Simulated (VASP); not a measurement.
# MgGe63 (a cell with a defect) in VASP: notebook, part 2 of 2

VASP 6.6.1.

### Step 3. Single point, PBEsol, collinear spin

Input file INCAR:

```
PREC = Accurate
ENCUT = 520
EDIFF = 1E-6
ISMEAR = -1
SIGMA = 0.05
LREAL = Auto
LASPH = True
NELM = 150
ALGO = Normal
ISIF = 2
LWAVE = False
LCHARG = True
ISPIN = 2
MAGMOM = 0 0 0 0 0 0 0 0 0 0 0 0 0 0 0.2 0 0 0 0 0 0 0 0 0 0.2 0 0 0 0 0 0 0 0 0 0 0 0 0 0 0 0 0.2 0 0 0 0 0 0 0 0 0 0 0 0 0 0 0 0 0 0.2 0 0 0 0.2
LORBIT = 11
GGA = PS
LELF = True
LVHAR = True
NBANDS = 484
NELECT = 885.0
ISYM = 0
LUSENCCL = False
```

Input file KPOINTS:

```
Automatic mesh
0
Gamma
  1 1 1
  0.25 0.25 0.25
```

Input file POSCAR:

```
MgGe63
1.0
   11.3511840000      0.0000000000      0.0000000000
    0.0000000000     11.3511840000      0.0000000000
    0.0000000000      0.0000000000     11.3511840000
Ge Mg
63 1
Direct
    0.0006290000      0.0004960000      0.9998190000
    0.9991360000      0.9991040000      0.5001000000
    0.9993840000      0.5013150000      0.9988840000
    0.9994670000      0.4998490000      0.4994400000
    0.5016640000      0.9991840000      0.9989050000
    0.5000440000      0.9993580000      0.4994750000
    0.5001330000      0.4998200000      0.9993780000
    0.1261180000      0.1259420000      0.1249780000
    0.1232900000      0.1231020000      0.6244600000
    0.1237750000      0.6241930000      0.1234620000
    0.1246900000      0.6257040000      0.6240080000
    0.6243870000      0.1235790000      0.1236190000
    0.6258870000      0.1246460000      0.6238980000
    0.6246170000      0.6242560000      0.1261460000
    0.6232210000      0.6229400000      0.6229840000
    0.2522730000      0.2520870000      0.0012210000
    0.2493020000      0.2489490000      0.5021140000
    0.2505330000      0.7500660000      0.0001070000
    0.2472630000      0.7530480000      0.4969180000
    0.7502090000      0.2501710000      0.0000350000
    0.7531770000      0.2471500000      0.4965970000
    0.7495120000      0.7492780000      0.9995880000
    0.7492140000      0.7489890000      0.5030160000
    0.3768970000      0.3766550000      0.1280500000
    0.3682960000      0.3684680000      0.6339630000
    0.3752740000      0.8770120000      0.1243010000
    0.3753890000      0.8734880000      0.6250370000
    0.8771520000      0.3750950000      0.1242410000
    0.8736950000      0.3751290000      0.6249630000
    0.8747920000      0.8745810000      0.1246430000
    0.8747840000      0.8746390000      0.6236970000
    0.2513500000      0.0018640000      0.2505750000
    0.2506650000      0.9999970000      0.7493690000
    0.2502460000      0.5045270000      0.2496210000
    0.2480500000      0.5004860000      0.7516230000
    0.7502410000      0.0000670000      0.2496690000
    0.7500540000      0.9989300000      0.7495600000
    0.7513780000      0.4977950000      0.2487860000
    0.7495490000      0.5034770000      0.7485890000
    0.3769240000      0.1271370000      0.3754970000
    0.3751530000      0.1239140000      0.8769760000
    0.3712540000      0.6305360000      0.3740890000
    0.3762770000      0.6261510000      0.8742330000
    0.8780600000      0.1232640000      0.3745660000
    0.8747680000      0.1248690000      0.8746190000
    0.8738420000      0.6254540000      0.3751080000
    0.8745150000      0.6239170000      0.8747070000
    0.0020740000      0.2511060000      0.2503990000
    0.0002580000      0.2505110000      0.7493190000
    0.0003340000      0.7499360000      0.2496390000
    0.9991730000      0.7498950000      0.7495750000
    0.5049330000      0.2501790000      0.2497360000
    0.5006340000      0.2481910000      0.7513510000
    0.4982420000      0.7512150000      0.2488630000
    0.5037850000      0.7492720000      0.7485990000
    0.1272630000      0.3766080000      0.3754610000
    0.1239520000      0.3748540000      0.8770350000
    0.1233200000      0.8779650000      0.3746410000
    0.1249910000      0.8745970000      0.8746450000
    0.6304370000      0.3715540000      0.3743890000
    0.6263980000      0.3759870000      0.8742710000
    0.6257480000      0.8737040000      0.3752840000
    0.6241510000      0.8743040000      0.8746870000
    0.4942920000      0.4943310000      0.4967000000
```

Potentials or basis: VASP PAW PBE potentials, release 64 (Ge_d, Mg).

Started as:

```bash
> cat potpaw_PBE.64/Ge_d/POTCAR potpaw_PBE.64/Mg/POTCAR > POTCAR
> mpirun -np 1 vasp_std > vasp.out
```

Run time: 16 min. Hardware: 1 × NVIDIA H100 80GB with 1 thread of AMD EPYC 7R13 (Zen 3), shared host; peak memory 4.3 GiB.

It converged, with:

| Item | Value |
| --- | --- |
| Free energy | -306.5919 eV |
| Largest force | 0.205 eV/Å |
| Net moment | 0.00 μB per cell |
| Valence electrons inside the program's atomic spheres | Ge 12.40, 12.44, 12.43, 12.41, 12.42, 12.45 (each value once); Mg 0.43 |

Forces in eV/Å, atoms in the order of the input:
```
Ge  -0.009 -0.013  0.020
Ge   0.013  0.012  0.010
Ge  -0.010 -0.117  0.043
Ge   0.001  0.016  0.035
Ge  -0.130 -0.002  0.042
Ge   0.016 -0.008  0.038
Ge   0.023  0.030  0.027
Ge   0.019  0.007 -0.026
Ge   0.012  0.008 -0.021
Ge   0.006  0.033 -0.024
Ge   0.028 -0.001 -0.022
Ge   0.037  0.001 -0.029
Ge   0.005  0.027 -0.016
Ge   0.002  0.014 -0.025
Ge   0.049  0.052  0.070
Ge  -0.019 -0.023  0.003
Ge  -0.027 -0.009  0.065
Ge   0.006  0.017  0.027
Ge   0.030 -0.007  0.071
Ge   0.022  0.014  0.041
Ge  -0.011  0.038  0.092
Ge  -0.011 -0.012  0.019
Ge   0.007 -0.001 -0.038
Ge  -0.024 -0.028 -0.030
Ge   0.103  0.098 -0.148
Ge   0.062 -0.022 -0.047
Ge  -0.020  0.007 -0.038
Ge  -0.023  0.048 -0.053
Ge   0.001 -0.024 -0.043
Ge   0.007  0.003 -0.022
Ge   0.024  0.018  0.047
Ge  -0.008 -0.019  0.021
Ge   0.006  0.015  0.035
Ge  -0.019  0.016  0.015
Ge  -0.011 -0.094  0.061
Ge   0.003  0.003  0.039
Ge  -0.013  0.020  0.004
Ge   0.006 -0.053  0.061
Ge  -0.002 -0.039  0.009
Ge  -0.017  0.007 -0.034
Ge   0.094  0.002 -0.054
Ge   0.029 -0.018 -0.120
Ge  -0.036 -0.027 -0.032
Ge  -0.021 -0.005 -0.057
Ge   0.010  0.017 -0.031
Ge  -0.005 -0.015 -0.036
Ge   0.043  0.063  0.017
Ge  -0.027 -0.002  0.030
Ge   0.005 -0.003  0.033
Ge   0.002  0.009  0.039
Ge   0.004 -0.011  0.007
Ge   0.005 -0.019  0.014
Ge  -0.095 -0.020  0.067
Ge  -0.063  0.001  0.053
Ge  -0.041  0.000  0.005
Ge   0.009 -0.021 -0.023
Ge   0.010  0.094 -0.048
Ge   0.001 -0.031 -0.050
Ge   0.026  0.007 -0.021
Ge  -0.008  0.012 -0.131
Ge  -0.028 -0.032 -0.043
Ge  -0.019 -0.001 -0.042
Ge   0.061  0.039  0.023
Mg  -0.088 -0.067  0.123
```

Levels at points of the mesh, in eV from the Fermi level:
Spin up:
| k point | band 441 | band 442 | band 443 | band 444 | band 445 | band 446 |
| --- | --- | --- | --- | --- | --- | --- |
| (0.25, 0.25, 0.25) | -0.59 | -0.09 | -0.01 | 0.32 | 0.86 | 0.87 |
Spin down:
```csv
k point,band 441,band 442,band 443,band 444,band 445,band 446
"(0.25, 0.25, 0.25)",-0.59,-0.09,-0.01,0.32,0.86,0.87
```

Caveat: the cell carries a net charge on a neutralising background, which shifts energy and pressure; the cell is charged against a uniform background, so pressure and absolute levels hang on convention; the PAW data sets were made with another functional, which shifts forces and pressure a little.
